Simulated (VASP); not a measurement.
The system is Ga2Ge2Se3.

```
Ga Ge Se
1.0
     5.76382    0.00000    0.00000
    -2.88191    4.99162    0.00000
     0.00000    0.00000    6.73302
Ga Ge Se
2 2 3
Direct
  0.00000 0.00000 0.71343
  0.00000 0.00000 0.28657
  0.33333 0.66667 0.50000
  0.66667 0.33333 0.50000
  0.75539 0.00000 0.50000
  0.00000 0.75539 0.50000
  0.24461 0.24461 0.50000
```

The cell was generated, and may not be a known phase.

- Program: VASP 6.6.1
- Task: relaxation of cell and atoms
- Functional: PBE
- Potentials or basis: VASP PAW PBE potentials, release 64 (Ga_d, Ge_d, Se)
- Cutoff: 600 eV
- k mesh: 3 × 3 × 2
- Occupations: gaussian, width 0.15 eV
- Spin: no spin polarisation

At the start: pressure 54.7 GPa; volume 27.67 Å³/atom.

How do energy, volume and symmetry change on relaxing?

Over 18 steps the energy falls by 2894.3 meV/atom and the volume is 47.22 Å³/atom (+70.7 %); space group P-62m (No. 189, to 0.1 Å) before and after.

Step by step:
| step | energy change (eV) | largest force (eV/Å) | pressure (GPa) | volume (Å³) |
| --- | --- | --- | --- | --- |
| 1 | 0.0000 | 19.5509 | 54.65 | 193.71 |
| 2 | -15.1513 | 1.0297 | -2.66 | 595.21 |
| 3 | -16.0184 | 1.0359 | -2.35 | 546.40 |
| 4 | -16.6188 | 1.0831 | -2.14 | 510.75 |
| 5 | -18.7630 | 1.4419 | 1.73 | 327.26 |
| 6 | -18.7245 | 1.1985 | 0.74 | 348.03 |
| 7 | -18.7531 | 1.2949 | 1.10 | 339.80 |
| 8 | -19.4354 | 1.2742 | -0.40 | 357.17 |
| 9 | -19.6161 | 1.2827 | -1.61 | 371.24 |
| 10 | -19.9943 | 0.9064 | -1.20 | 350.92 |
| 11 | -20.1755 | 0.3893 | -0.37 | 326.62 |
| 12 | -20.2074 | 0.2169 | 0.19 | 321.29 |
| 13 | -20.2081 | 0.1820 | 0.30 | 320.35 |
| 14 | -20.2272 | 0.1745 | 0.19 | 323.46 |
| 15 | -20.2451 | 0.2167 | -0.02 | 329.45 |
| 16 | -20.2458 | 0.2251 | -0.06 | 330.89 |
| 17 | -20.2570 | 0.1010 | -0.08 | 330.73 |
| 18 | -20.2602 | 0.0299 | -0.10 | 330.57 |

Final structure:
```yaml
crystal:
  lattice:
    - [7.57615, 0.00000, 0.00000]
    - [-3.78807, 6.56114, 0.00000]
    - [0.00000, 0.00000, 6.65031]
  atoms:
    - { symbol: Ga, position: [0.00000, 0.00000, 0.74684] }
    - { symbol: Ga, position: [0.00000, 0.00000, 0.25316] }
    - { symbol: Ge, position: [0.33333, 0.66667, 0.50000] }
    - { symbol: Ge, position: [0.66667, 0.33333, 0.50000] }
    - { symbol: Se, position: [0.69616, 0.00000, 0.50000] }
    - { symbol: Se, position: [0.00000, 0.69616, 0.50000] }
    - { symbol: Se, position: [0.30384, 0.30384, 0.50000] }
```

Caveat: the k points lie up to 0.47 Å⁻¹ apart in the final cell; the volume moved by over 15 % at a fixed basis, so the end points are rough.

The PBE cell relaxation behind this (7 atoms in its input) took 9.5 min on one MPI rank of AMD EPYC 9R45 (Zen 5). Command: `mpirun -np 1 vasp_std > vasp.out`. The host was shared with other jobs, which can slow a run.
